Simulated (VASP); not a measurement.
# H (Cmcm) in VASP: relaxation of cell and atoms with PBE

Aim: the relaxation of cell and atoms of H with PBE.

Everything below comes from runs of VASP 6.6.1. Logs are shortened: lines on timing, memory, paths and dates and some standing lists are left out, and cuts for length are marked.

### 1 The cell of the first run

It takes space group Cmcm (No. 63, orthorhombic). The conventional cell has a = 3.848 Å, b = 6.411 Å, c = 5.207 Å, α = 90.00°, β = 90.00°, γ = 90.00°. Within 1.0 Å of H (site symmetry m) lie 1 H at 0.75 Å.

### 2 Relaxation of cell and atoms, PBE

INCAR

```
PREC = Accurate
ENCUT = 600
EDIFF = 1E-6
ISMEAR = 0
SIGMA = 0.02
LREAL = False
LASPH = True
NELM = 60
ALGO = Normal
ISIF = 3
LWAVE = False
LCHARG = False
GGA = PE
IBRION = 2
NSW = 100
EDIFFG = -0.01
```

KPOINTS

```
Automatic mesh
0
Gamma
  8 8 6
```

POSCAR

```
H
1.0
    1.9238981972     -3.2052687026      0.0000000000
    1.9238981972      3.2052687026      0.0000000000
    0.0000000000      0.0000000000      5.2069780844
H
4
Direct
    0.6721389657      0.3278610343      0.1779612665
    0.3278610343      0.6721389657      0.6779612665
    0.3278610343      0.6721389657      0.8220387335
    0.6721389657      0.3278610343      0.3220387335
```

Potentials or basis: VASP PAW PBE potentials, release 64 (H).

The run is started by

```
> cat potpaw_PBE.64/H/POTCAR > POTCAR
> mpirun -np 1 vasp_std > vasp.out
```

OUTCAR:

```text
PREC = Accurate
   ENCUT = 600
   EDIFF = 1E-6
   ISMEAR = 0
   LREAL = False
   LASPH = True
   NELM = 60
   ISIF = 3
   GGA = PE
   IBRION = 2
   NSW = 100
   EDIFFG = -0.01

 ion  position               nearest neighbor table
   1  0.672  0.328  0.178-   4 0.75
   2  0.328  0.672  0.678-   3 0.75
   3  0.328  0.672  0.822-   2 0.75
   4  0.672  0.328  0.322-   1 0.75

  LATTYP: Found a base centered orthorhombic cell.
 ALAT       =     3.8477963944
 B/A-ratio  =     1.6660282271
 C/A-ratio  =     1.3532363854

  Lattice vectors:

 A1 = (   1.9238981972,  -3.2052687026,   0.0000000000)
 A2 = (   1.9238981972,   3.2052687026,   0.0000000000)
 A3 = (   0.0000000000,   0.0000000000,   5.2069780844)

Analysis of symmetry for initial positions (statically):
=====================================================================
 Subroutine PRICEL returns:
 Original cell was already a primitive cell.

 Routine SETGRP: Setting up the symmetry group for a
 base centered orthorhombic supercell.

 Subroutine GETGRP returns: Found  8 space group operations
 (whereof  4 operations were pure point group operations)
 out of a pool of  8 trial point group operations.

The static configuration has the point symmetry C_2h.
 The point group associated with its full space group is D_2h.

Analysis of symmetry for dynamics (positions and initial velocities):
=====================================================================
 Subroutine PRICEL returns:
 Original cell was already a primitive cell.

 Routine SETGRP: Setting up the symmetry group for a
 base centered orthorhombic supercell.

 Subroutine GETGRP returns: Found  8 space group operations
 (whereof  4 operations were pure point group operations)
 out of a pool of  8 trial point group operations.

The dynamic configuration has the point symmetry C_2h.
 The point group associated with its full space group is D_2h.

 Subroutine INISYM returns: Found  8 space group operations
 (whereof  4 operations are pure point group operations),
 and found     1 'primitive' translations

----------------------------------------------------------------------------------------

                                     Primitive cell

  volume of cell :      64.2188

  direct lattice vectors                    reciprocal lattice vectors
     1.923898197 -3.205268703  0.000000000     0.259889011 -0.155993162  0.000000000
     1.923898197  3.205268703  0.000000000     0.259889011  0.155993162  0.000000000
     0.000000000  0.000000000  5.206978084     0.000000000  0.000000000  0.192049973

  length of vectors
     3.738332747  3.738332747  5.206978084     0.303110813  0.303110813  0.192049973

  position of ions in fractional coordinates (direct lattice)
     0.672138966  0.327861034  0.177961266
     0.327861034  0.672138966  0.677961266
     0.327861034  0.672138966  0.822038734
     0.672138966  0.327861034  0.322038734

  ion indices of the primitive-cell ions
   primitive index   ion index
                 1           1
                 2           2
                 3           3
                 4           4

----------------------------------------------------------------------------------------

 KPOINTS: Automatic mesh

Automatic generation of k-mesh.
 Grid dimensions read from file:
 generate k-points for:    8    8    6

 Generating k-lattice:

  Cartesian coordinates                     Fractional coordinates (reciprocal lattice)
     0.032486126 -0.019499145  0.000000000     0.125000000 -0.000000000  0.000000000
     0.032486126  0.019499145  0.000000000    -0.000000000  0.125000000  0.000000000
     0.000000000  0.000000000  0.032008329     0.000000000  0.000000000  0.166666667

  Length of vectors
     0.037888852  0.037888852  0.032008329

  Shift w.r.t. Gamma in fractional coordinates (k-lattice)
     0.000000000  0.000000000  0.000000000

 Subroutine IBZKPT returns following result:
 ===========================================

 Found     84 irreducible k-points:

 Following reciprocal coordinates:
            Coordinates               Weight
  0.000000  0.000000  0.000000      1.000000
  0.125000  0.000000  0.000000      4.000000
  0.250000  0.000000  0.000000      4.000000
  0.375000  0.000000  0.000000      4.000000
  0.500000  0.000000  0.000000      2.000000
  0.125000  0.125000  0.000000      2.000000
[... 16 lines left out ...]
  0.125000  0.000000  0.166667      8.000000
  0.250000  0.000000  0.166667      8.000000
 [... further k-points ...]
   k-points           NKPTS =     84   k-points in BZ     NKDIM =     84   number of bands    NBANDS=      6
   number of dos      NEDOS =    301   number of ions     NIONS =      4
   total plane-waves  NPLWV =  37800
   dimension x,y,z NGX =    30 NGY =   30 NGZ =   42
   dimension x,y,z NGXF=    60 NGYF=   60 NGZF=   84
   ions per type =               4
   NGX,Y,Z   is equivalent  to a cutoff of  13.34, 13.34, 13.41 a.u.
   NGXF,Y,Z  is equivalent  to a cutoff of  26.68, 26.68, 26.82 a.u.
 SYSTEM =  unknown system
   PREC   = accura    normal or accurate (medium, high low for compatibility)
   ISTART =      0    job   : 0-new  1-cont  2-samecut
   ICHARG =      2    charge: 1-file 2-atom 10-const
   ISPIN  =      1    spin polarized calculation?
   LNONCOLLINEAR =      F non collinear calculations
   LSORBIT =      F    spin-orbit coupling
   LASPH  =      T    aspherical Exc in radial PAW
   ENCUT  =  600.0 eV  44.10 Ry    6.64 a.u.   7.47  7.47 10.40*2*pi/ulx,y,z
   NELM   =     60;   NELMIN=  2; NELMDL= -5     # of ELM steps
   EDIFF  = 0.1E-05   stopping-criterion for ELM
   LREAL  =      F    real-space projection
   EDIFFG = -.1E-01   stopping-criterion for IOM
   NSW    =    100    number of steps for IOM
   IBRION =      2    ionic relax: 0-MD 1-quasi-New 2-CG
   NFREE  =      1    steps in history (QN), initial steepest desc. (CG)
   ISIF   =      3    stress and relaxation
   ISYM   =      2    0-nonsym 1-usesym 2-fastsym
   POTIM  = 0.5000    time-step for ionic-motion
   TEBEG  =    0.0;   TEEND  =   0.0 temperature during run
   PSTRESS=    0.0 pullay stress
   NELECT =       4.0000    total number of electrons
   NUPDOWN=      -1.0000    fix difference up-down
   EMIN   =  10.00;   EMAX   =-10.00  energy-range for DOS
   EFERMI =   0.00;   METHOD = LEGACY
   ISMEAR =     0;   SIGMA  =   0.02  broadening in eV -4-tet -1-fermi 0-gaus
   EFERMI_NEDOS =   21; number of points for ismear=-14 and -15
   IALGO  =     38    algorithm
   IMIX   =      4    mixing-type and parameters
     AMIX     =   0.40;   BMIX     =  1.00
     AMIX_MAG =   1.60;   BMIX_MAG =  1.00
  volume/ion in A,a.u.               =      16.05       108.34
  Fermi-wavevector in a.u.,A,eV,Ry     =   0.648944  1.226327  5.729803  0.421129
  Thomas-Fermi vector in A             =   1.717741
   LORBIT       =      0    0 simple, 1 ext, 2 COOP (PROOUT), +10 PAW based schemes
   GGA     = PE    functional components
   LHFCALC =     F    Hartree Fock is set to
   AEXX    =    0.0000 exact exchange contribution
   IVDW    =     0    specifies the selected vdW correction
   LEPSILON=     F    determine dielectric tensor
   LRPA    =     F    only Hartree local field effects (RPA)
 conjugate gradient relaxation of ions
 non-spin polarized calculation
 Gauss-broadening in eV      SIGMA  =   0.02
  energy-cutoff  :      600.00
  volume of cell :       64.22
 maximum number of plane-waves:      2160
 NGX is ok and might be reduce to    30

 number of electron       4.0000001 magnetization

 Free energy of the ion-electron system (eV)
  ---------------------------------------------------
  ext. energy  EPLUGINS =         0.00000000
  ---------------------------------------------------
  free energy    TOTEN  =       -13.58094432 eV

  energy without entropy =      -13.58094432  energy(sigma->0) =      -13.58094432

 E-fermi :  -8.8335     XC(G=0):  -4.5917

 val. band max:       -8.9400092203   @ k =  -0.1250   0.1250   0.0000
 cond. band min:       0.2065743156   @ k =   0.0000   0.0000   0.0000
 fundamental gap:      9.1465835359
 Fermi energy:        -8.8334513013

 k-point     1 :       0.0000    0.0000    0.0000
  band No.  band energies     occupation
      1     -10.2832      2.00000
      2      -8.9461      2.00000
      3       0.2066      0.00000
      4       3.1275      0.00000
      5       6.1586      0.00000
      6       7.5907      0.00000

 k-point     2 :       0.1250    0.0000    0.0000
  band No.  band energies     occupation
      1     -10.2000      2.00000
      2      -8.9455      2.00000
      3       0.3937      0.00000
      4       2.8874      0.00000
      5       5.3833      0.00000
      6       7.2239      0.00000

 k-point     3 :       0.2500    0.0000    0.0000
  band No.  band energies     occupation
      1      -9.9750      2.00000
      2      -8.9629      2.00000
      3       0.9437      0.00000
      4       2.2978      0.00000
      5       4.2550      0.00000
      6       6.2114      0.00000

 k-point     4 :       0.3750    0.0000    0.0000
  band No.  band energies     occupation
      1      -9.6858      2.00000
      2      -9.0362      2.00000
      3       1.6759      0.00000
      4       1.7990      0.00000
      5       3.5755      0.00000
      6       4.8666      0.00000

 k-point     5 :       0.5000    0.0000    0.0000
  band No.  band energies     occupation
      1      -9.5116      2.00000
      2      -9.1183      2.00000
      3       1.4120      0.00000
      4       2.5064      0.00000
      5       3.3672      0.00000
      6       3.9540      0.00000

 k-point     6 :       0.1250    0.1250    0.0000
  band No.  band energies     occupation
      1     -10.0493      2.00000
      2      -8.9576      2.00000
      3       0.7535      0.00000
      4       2.5156      0.00000
      5       4.5662      0.00000
      6       6.5515      0.00000

 k-point     7 :       0.2500    0.1250    0.0000
  band No.  band energies     occupation
      1      -9.7892      2.00000
      2      -9.0043      2.00000
      3       1.4574      0.00000
      4       1.9894      0.00000
      5       3.8343      0.00000
      6       5.4619      0.00000

 k-point     8 :       0.3750    0.1250    0.0000
  band No.  band energies     occupation
      1      -9.5255      2.00000
      2      -9.1038      2.00000
      3       1.5755      0.00000
      4       2.3762      0.00000
      5       3.4812      0.00000
      6       4.2626      0.00000
[... 91 lines left out ...]
 k-point    19 :       0.5000    0.3750    0.0000
  band No.  band energies     occupation
      1      -9.5087      2.00000
      2      -9.0551      2.00000
      3       1.5306      0.00000
      4       2.4527      0.00000
      5       3.7376      0.00000
      6       4.4732      0.00000

 k-point    20 :      -0.3750    0.3750    0.0000
  band No.  band energies     occupation
      1      -9.6652      2.00000
      2      -8.9926      2.00000
      3       1.6476      0.00000
      4       1.8637      0.00000
      5       3.8794      0.00000
      6       5.1147      0.00000

 k-point    21 :       0.5000    0.5000    0.0000
  band No.  band energies     occupation
      1      -9.4972      2.00000
      2      -9.0559      2.00000
      3       1.3790      0.00000
      4       2.5602      0.00000
      5       3.6939      0.00000
      6       4.2433      0.00000

 k-point    22 :       0.0000    0.0000    0.1667
  band No.  band energies     occupation
      1     -10.2079      2.00000
      2      -9.0545      2.00000
      3       0.3668      0.00000
      4       2.8420      0.00000
      5       6.4383      0.00000
      6       7.7905      0.00000

 k-point    23 :       0.1250    0.0000    0.1667
  band No.  band energies     occupation
      1     -10.1281      2.00000
      2      -9.0450      2.00000
      3       0.5124      0.00000
      4       2.6304      0.00000
      5       5.6796      0.00000
      6       7.3315      0.00000

 k-point    24 :       0.2500    0.0000    0.1667
  band No.  band energies     occupation
      1      -9.9136      2.00000
      2      -9.0379      2.00000
      3       0.9083      0.00000
      4       2.1410      0.00000
      5       4.4970      0.00000
      6       6.4832      0.00000

 [... further k-points ...]

------------------------ aborting loop because EDIFF is reached ----------------------------------------

  FORCE on cell =-STRESS in cart. coord.  units (eV):
  Direction    XX          YY          ZZ          XY          YZ          ZX
  --------------------------------------------------------------------------------------
  -------------------------------------------------------------------------------------
  Total       -0.0022886     -0.0028019     -0.0162148      0.0000000     -0.0000000      0.0000000
  in kB       -0.0570977     -0.0699043     -0.4045398      0.0000000     -0.0000000      0.0000000
  external PRESSURE =      -0.1771806 kB  Pullay stress =       0.0000000 kB

 VOLUME and BASIS-vectors are now :
 -----------------------------------------------------------------------------
  energy-cutoff  :      600.00
  volume of cell :       64.22
      direct lattice vectors                 reciprocal lattice vectors
     1.923898197 -3.205268703  0.000000000     0.259889011 -0.155993162  0.000000000
     1.923898197  3.205268703  0.000000000     0.259889011  0.155993162  0.000000000
     0.000000000  0.000000000  5.206978084     0.000000000  0.000000000  0.192049973

 POSITION                                       TOTAL-FORCE (eV/Angst)
 -----------------------------------------------------------------------------------
      1.92390     -1.10350      0.92664         0.000000      0.000272      0.002128
      1.92390      1.10350      3.53013         0.000000     -0.000272      0.002128
      1.92390      1.10350      4.28034         0.000000     -0.000272     -0.002128
      1.92390     -1.10350      1.67685         0.000000      0.000272     -0.002128
 -----------------------------------------------------------------------------------
    total drift:                               -0.000000     -0.000000      0.000000

  FREE ENERGIE OF THE ION-ELECTRON SYSTEM (eV)
  ---------------------------------------------------
  free  energy   TOTEN  =       -13.5809443209 eV

  energy  without entropy=      -13.5809443209  energy(sigma->0) =      -13.58094432

 reached required accuracy - stopping structural energy minimisation
```

Run time: 15 s. Hardware: 1 thread of Intel Xeon 6975P-C (Granite Rapids), shared host; peak memory 0.18 GiB.

Results:

```
Free energy             : -13.5809 eV
Pressure after relaxing : 0.0 GPa
Band gap on the k mesh  : 9.15 eV (least direct gap 9.15 eV)
```

Forces on the atoms (eV/Å):
```
H    0.000  0.000  0.002
H    0.000  0.000  0.002
H    0.000  0.000 -0.002
H    0.000  0.000 -0.002
```

Final structure:
```
H
1.0
     1.92390   -3.20527    0.00000
     1.92390    3.20527    0.00000
     0.00000    0.00000    5.20698
H
4
Cartesian
  1.9239 -1.1035 0.9266
  1.9239 1.1035 3.5301
  1.9239 1.1035 4.2803
  1.9239 -1.1035 1.6768
```

Caveat: the relaxation stopped at its first step, so nothing moved; this functional lacks dispersion, which holds the molecules together, so the pressure and a relaxed volume are unreliable. A k mesh can miss the band edges.
